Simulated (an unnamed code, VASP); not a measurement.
**HfN in VASP and in the unnamed code**

```
Hf N
1.0
     3.48371    0.00000    0.00000
    -1.74186    3.01698    0.00000
     0.00000    0.00000   11.33011
Hf N
4 4
Cartesian
  0.0000 2.0113 5.6596
  0.0000 2.0113 11.3246
  1.7419 1.0057 2.8270
  1.7419 1.0057 8.4921
  0.0000 2.0113 2.1193
  0.0000 2.0113 7.7844
  1.7419 1.0057 4.9518
  1.7419 1.0057 10.6169
```

Alike in both runs: task single point; functional PBE; k mesh 6 × 6 × 2; occupations gaussian, width 0.2 eV; no spin polarisation.

```csv
,VASP,unnamed code
version,VASP 6.6.1,unnamed code
potentials or method,"VASP PAW PBE potentials, release 64 (Hf_pv, N)","scalar-relativistic, plane waves, PAW"
plane-wave cutoff (eV),520,420
valence electrons in the cell,60,124
```

```csv
,VASP,unnamed code,unnamed code less VASP
gap on the k mesh at the Fermi level (eV),none,none,-
pressure (GPa),-1.1,-0.1,+0.99
"traceless stress, the component that is largest in VASP (GPa)",-0.96,-0.86,+0.106
rms of the force components (eV/Å),0.067,0.070,+0.0027
```

Atom by atom the forces differ by 0.003 eV/Å (rms over components). A gap of «none» marks a metal or a gap that the smearing closes. With one functional, cell and mesh, what is left measures potentials, basis and numerics. VASP's potentials hold 60 valence electrons a cell and the unnamed code's 124, so a difference there can come from the potentials and not from the codes.

Neither program's run includes spin-orbit coupling.

Time and hardware:

- unnamed code: 12 s of wall time on 1 thread of an Arm Neoverse V1, started by `dft run input.yaml --threads 1 --pin off --max-ram 2048MiB --backend cpu --events-out ev --progress --plain --runs-dir out`.

Each run was timed once on a shared host, so it is rough. A run may also have computed things that aren't shown. The unnamed code was a development build. These times show the scale of the cost.
